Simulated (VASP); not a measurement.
**Cd9O8: single point with LDA**

Cd9O8, a slab with vacuum:

```
Cd O
1.0
     6.68923    0.00000    0.00000
     3.34462    5.79304    0.00000
     0.00000    0.00000   15.09630
Cd O
9 8
Direct
  0.00000 0.00000 0.06624
  0.00000 0.50000 0.06624
  0.50000 0.00000 0.06624
  0.50000 0.50000 0.06624
  0.66682 0.66564 0.33519
  0.66072 0.16913 0.24224
  0.16939 0.66063 0.24243
  0.16972 0.16879 0.24215
  0.33331 0.33225 0.40125
  0.33321 0.83337 0.11952
  0.33330 0.33313 0.15652
  0.83341 0.83340 0.11937
  0.83336 0.33323 0.11935
  0.02409 0.48717 0.32730
  0.99970 0.99982 0.28027
  0.48767 0.48746 0.32751
  0.48821 0.02308 0.32729
```

```json
{
  "Program": "VASP 6.6.1",
  "Task": "single point",
  "Functional": "LDA",
  "Potentials or basis": "VASP PAW LDA potentials, release 64 (Cd_sv_GW, O)",
  "Cutoff": "520 eV",
  "k mesh": "2 × 2 × 1",
  "Occupations": "fermi-dirac, width 0.05 eV",
  "Spin": "no spin polarisation",
  "Dipole correction": "no",
  "Further INCAR settings": "LREAL = Auto; ALGO = Normal; EDIFF = 1e-06; NBANDS = 128; NELMDL = -8"
}
```

* Largest force: 1.237 eV/Å
* Band gap on the k mesh: 0.42 eV

Forces on the atoms (eV/Å):
```
Cd   0.006 -0.005  0.054
Cd   1.069 -0.617 -0.071
Cd  -0.007  1.228 -0.074
Cd  -1.073 -0.610 -0.068
Cd  -0.001  0.004  0.010
Cd  -0.011  0.009 -0.012
Cd  -0.002 -0.015 -0.017
Cd   0.014  0.008 -0.014
Cd   0.001 -0.001  0.075
O    0.002  0.002  0.035
O    0.001  0.003 -0.019
O   -0.004 -0.002  0.039
O    0.001  0.001  0.041
O   -0.002  0.004 -0.005
O    0.003 -0.002  0.039
O    0.004 -0.001 -0.007
O   -0.002 -0.005 -0.007
```

Levels at points of the mesh, in eV from the valence-band top:
| k point | band 110 | band 111 | band 112 | band 113 | band 114 | band 115 | band 116 | band 117 | band 118 | band 119 |
| --- | --- | --- | --- | --- | --- | --- | --- | --- | --- | --- |
| (0.00, 0.00, 0.00) | -1.29 | -1.25 | -0.82 | -0.40 | -0.40 | 0.64 | 2.11 | 2.17 | 2.17 | 2.31 |
| (0.50, 0.00, 0.00) | -1.41 | -0.96 | -0.95 | -0.62 | 0.00 | 0.42 | 1.23 | 2.00 | 2.09 | 2.91 |
| (0.50, 0.50, 0.00) | -1.41 | -0.96 | -0.95 | -0.63 | 0.00 | 0.42 | 1.23 | 2.00 | 2.09 | 2.91 |
| (0.00, 0.50, 0.00) | -1.42 | -0.96 | -0.95 | -0.62 | 0.00 | 0.42 | 1.23 | 2.00 | 2.09 | 2.91 |

It took 18 min on 1 thread of Intel(R) Xeon(R) Platinum 8488C (Sapphire Rapids), on a shared host, peak memory 0.53 GiB.

Caveat: the k points lie up to 0.54 Å⁻¹ apart; there is no dipole correction, which matters where the two faces differ.
